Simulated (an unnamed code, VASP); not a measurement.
LuC in VASP and in the unnamed code

The input POSCAR:

```
LuC
1.0
    0.0000000000      2.6115187936      2.6115187936
    2.6115187936      0.0000000000      2.6115187936
    2.6115187936      2.6115187936      0.0000000000
Lu C
1 1
Direct
    0.0000000000      0.0000000000      0.0000000000
    0.2500000000      0.2500000000      0.2500000000
```

Contents of INCAR.step1:

```
PREC     = Accurate       # precision mode
ENCUT    = 520            # plane-wave cutoff, eV
ISMEAR   = 0              # smearing method
SIGMA    = 0.05           # smearing width, eV
LREAL    = False          # projectors in reciprocal space
LASPH    = True           # aspherical terms in the spheres
NELM     = 80             # most SCF steps
NBANDS   = 22             # bands
GGA      = PE             # functional
ALGO     = Normal         # electronic algorithm
EDIFF    = 1E-4           # SCF threshold, eV
LWAVE    = True           # write WAVECAR
LCHARG   = False          # write CHGCAR
```

INCAR.step2

```
PREC     = Accurate       # precision mode
ENCUT    = 520            # plane-wave cutoff, eV
EDIFF    = 1E-6           # SCF threshold, eV
ISMEAR   = 0              # smearing method
SIGMA    = 0.05           # smearing width, eV
LREAL    = False          # projectors in reciprocal space
LASPH    = True           # aspherical terms in the spheres
NELM     = 80             # most SCF steps
ALGO     = Normal         # electronic algorithm
ISIF     = 2              # what is computed and relaxed
LWAVE    = False          # write WAVECAR
LCHARG   = True           # write CHGCAR
METAGGA  = R2SCAN         # meta-GGA
LMIXTAU  = True         
LELF     = True           # ELF
LVHAR    = True         
NBANDS   = 22             # bands
ISTART   = 1
```

File KPOINTS:

```
Automatic mesh
0
Gamma
  12 12 12
```

Input for the unnamed code:

```yaml
crystal:
  lattice:
    - [0.0, 2.6115187936, 2.6115187936]
    - [2.6115187936, 0.0, 2.6115187936]
    - [2.6115187936, 2.6115187936, 0.0]
  atoms:
    - { symbol: Lu, position: [0.0, 0.0, 0.0] }
    - { symbol: C, position: [0.25, 0.25, 0.25] }
basis:
  ecutwfc: 500
  ecutrho_ratio: 4
kpoints:
  mp_grid: { grid: [12, 12, 12] }
hamiltonian:
  xc: r2scan
scf:
  occupations: { method: gaussian, width: 0.05 }
output:
  forces: true
  stress: true
  eigenvalues: true
```

Alike in both runs: task single point; functional r2SCAN; k mesh 12 × 12 × 12; occupations gaussian, width 0.05 eV; no spin polarisation.

|  | VASP | unnamed code |
| --- | --- | --- |
| version | VASP 6.6.1 | unnamed code |
| potentials or method | VASP PAW PBE potentials, release 64 (Lu, C) | scalar-relativistic, plane waves, PAW |
| plane-wave cutoff (eV) | 520 | 500 |
| valence electrons in the cell | 29 | 29 |

```tsv
	VASP	unnamed code	unnamed code less VASP
gap on the k mesh at the Fermi level (eV)	none	none	-
pressure (GPa)	3.1	2.0	-1.14
```

VASP's potentials were made for PBE, not for r2SCAN. A gap of «none» marks a metal or a gap that the smearing closes.

Spin-orbit coupling is off throughout.

Time and hardware:

|  | VASP | unnamed code |
| --- | --- | --- |
| wall time | not given | 5.9 s |
| run on | 1 core | 2 threads |
| processor | Intel Xeon Platinum 8488C (Sapphire Rapids) | Arm Neoverse V2 |
| launch command | `mpirun -np 1 vasp_std > vasp.out` | `dft run input.yaml --threads 2 --pin off --max-ram 2662MiB --backend cpu --events-out ev --progress --plain --runs-dir out` |

Each time is that of a single run on a host shared with other jobs, which can slow it. A time includes anything else that the run computed. The unnamed code was a development build. These times show the scale of the cost.
